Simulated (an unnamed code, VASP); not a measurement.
**C: VASP beside the unnamed code**

```
CELL_PARAMETERS angstrom
0.00000 1.42315 -3.36094
-2.46496 0.00000 0.00000
-0.82165 9.25743 2.70330
ATOMIC_POSITIONS crystal
C 0.41547 0.10358 0.88926
C 0.75521 0.37721 0.06838
C 0.92028 0.80880 0.27360
C 0.08534 0.24039 0.47882
C 0.25040 0.67199 0.68404
C 0.80985 0.85439 0.13684
C 0.97492 0.28598 0.34206
C 0.13998 0.71757 0.54728
C 0.30505 0.14917 0.75250
C 0.47011 0.58076 0.95772
```

Alike in both runs: task single point; functional PBE; dispersion D3(BJ); k mesh 7 × 11 × 3; occupations gaussian, width 0.05 eV; no spin polarisation.

|  | VASP | unnamed code |
| --- | --- | --- |
| version | VASP 6.6.1 | unnamed code |
| potentials or method | VASP PAW PBE potentials, release 64 (C) | scalar-relativistic, plane waves, PAW |
| plane-wave cutoff (eV) | 520 | 520 |
| valence electrons in the cell | 40 | 40 |

VASP gave:

| Property | Result |
| --- | --- |
| gap on the k mesh at the Fermi level (eV) | 0.20 |
| least direct gap on the mesh (eV) | 0.33 |
| pressure (GPa) | -1.3 |
| traceless stress, the component that is largest in VASP (GPa) | -13.49 |
| rms of the force components (eV/Å) | 1.433 |

**Question.** Estimate the unnamed code's values.

**Answer.** gap on the k mesh at the Fermi level (eV): 0.20; least direct gap on the mesh (eV): 0.34; pressure (GPa): -1.8; traceless stress, the component that is largest in VASP (GPa): -13.48; rms of the force components (eV/Å): 1.431.

Atom by atom the forces differ by 0.009 eV/Å (rms over components).

How long it took:

- unnamed code: 26 s of wall time on 2 threads of an Arm Neoverse N1, started by `dft run input.yaml --threads 2 --pin off --max-ram 4096MiB --backend cpu --events-out ev --progress --plain --runs-dir out`.

Each time is that of a single run on a shared host, so it is rough. A time includes anything else that the run computed. The unnamed code was a development build.
